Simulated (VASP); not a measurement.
Ge:

```xyz
2
Lattice="-2.5745 2.5745 1.3974 2.5745 -2.5745 1.3974 2.5745 2.5745 -1.3974" Properties=species:S:1:pos:R:3 pbc="T T T"
Ge    0.0000    0.0000    1.3974
Ge    2.5745    0.0000    0.6987
```

```yaml
Program: VASP 6.6.1
Task: relaxation of cell and atoms
Functional: PBE
Potentials_or_basis: VASP PAW PBE potentials, release 64 (Ge_d)
Cutoff: 600 eV
k_mesh: 11 × 11 × 11
Occupations: fermi-dirac, width 0.05 eV
Spin: no spin polarisation
```

At the start: pressure 3.3 GPa; volume 18.52 Å³/atom.

Problem. How do energy, volume and symmetry change on relaxing?

Solution. Over 7 steps the energy falls by 8.1 meV/atom and the volume is 19.33 Å³/atom (+4.3 %); space group I4_1/amd (No. 141, to 0.1 Å) before and after.

The path:
| step | energy change (eV) | largest force (eV/Å) | pressure (GPa) | volume (Å³) |
| --- | --- | --- | --- | --- |
| 1 | 0.0000 | 0.0000 | 3.26 | 37.05 |
| 2 | -0.0152 | 0.0000 | -0.73 | 39.11 |
| 3 | -0.0161 | 0.0000 | -0.07 | 38.69 |
| 4 | -0.0161 | 0.0000 | 0.06 | 38.65 |
| 5 | -0.0162 | 0.0000 | 0.09 | 38.65 |
| 6 | -0.0162 | 0.0000 | 0.09 | 38.66 |
| 7 | -0.0162 | 0.0000 | 0.07 | 38.66 |

Final structure:
```yaml
crystal:
  lattice:
    - [-2.61481, 2.61481, 1.41345]
    - [2.61481, -2.61481, 1.41345]
    - [2.61481, 2.61481, -1.41345]
  atoms:
    - { symbol: Ge, position: [0.50000, 0.50000, 0.00000] }
    - { symbol: Ge, position: [0.25000, 0.75000, 0.50000] }
```

The PBE cell relaxation behind this (2 atoms in its input) took 2 min of wall time on one MPI rank of Intel Xeon 6975P-C (Granite Rapids). Command: `mpirun -np 1 vasp_std > vasp.out`. The host was shared, so the time is rough.
